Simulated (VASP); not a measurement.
Wanted: the native input for a VASP 6.6.1 run.

```
Task                   : single point
Functional             : PBE
Dispersion             : D3(BJ)
Potentials or basis    : VASP PAW PBE potentials, release 64 (I)
Cutoff                 : 400 eV
k mesh                 : 4 × 4 × 1
Occupations            : gaussian, width 0.1 eV
Spin                   : no spin polarisation
Dipole correction      : yes
Further INCAR settings : ALGO = Normal; EDIFF = 1e-06; NBANDS = 14; NELMDL = -8
```

The structure of I2 lies in POSCAR:

```
I
1.0
    5.4216946106      0.0000000000      0.0000000000
   -1.8072315369      5.1116226996      0.0000000000
    0.0000000000      0.0000000000     25.1907951124
I
2
Direct
    1.0605819104      0.4394180896      0.5746795695
    0.6644462582      0.8355537418      0.5997340494
```

These files were run (other wordings do the same):

INCAR

```
  PREC = Accurate
  ENCUT = 400
  EDIFF = 1E-6
  ISMEAR = 0
  SIGMA = 0.1
  LREAL = False
  LASPH = True
  NELM = 120
  ALGO = Normal
  ISIF = 2
  LWAVE = False
  LCHARG = True
  LDIPOL = True
  IDIPOL = 3
  DIPOL = 0.5 0.5 0.587
  GGA = PE
  IVDW = 12
  LELF = True
  LVHAR = True
  LVACPOTAV = True
  NBANDS = 14
  GGA_COMPAT = False
  NELMDL = -8
```

KPOINTS

```
Automatic mesh
0
Gamma
  4 4 1
```

Potentials or basis: VASP PAW PBE potentials, release 64 (I).

Launch:

```bash
$ cat potpaw_PBE.64/I/POTCAR > POTCAR
$ mpirun -np 1 vasp_std > vasp.out
```

Results of the run:

```json
{"Largest force": "0.917 eV/Å", "Gap between the frontier levels": "zero (bands 7 and 8 overlap by 0.17 eV)", "Dispersion energy per atom": "-0.104 eV"}
```

Caveat: spin-orbit coupling is left out, which moves the levels of the heavy elements.

Run time: 83 s on 1 thread of AMD EPYC 7R13 Processor (Zen 3), on a shared host, peak memory 0.44 GiB.
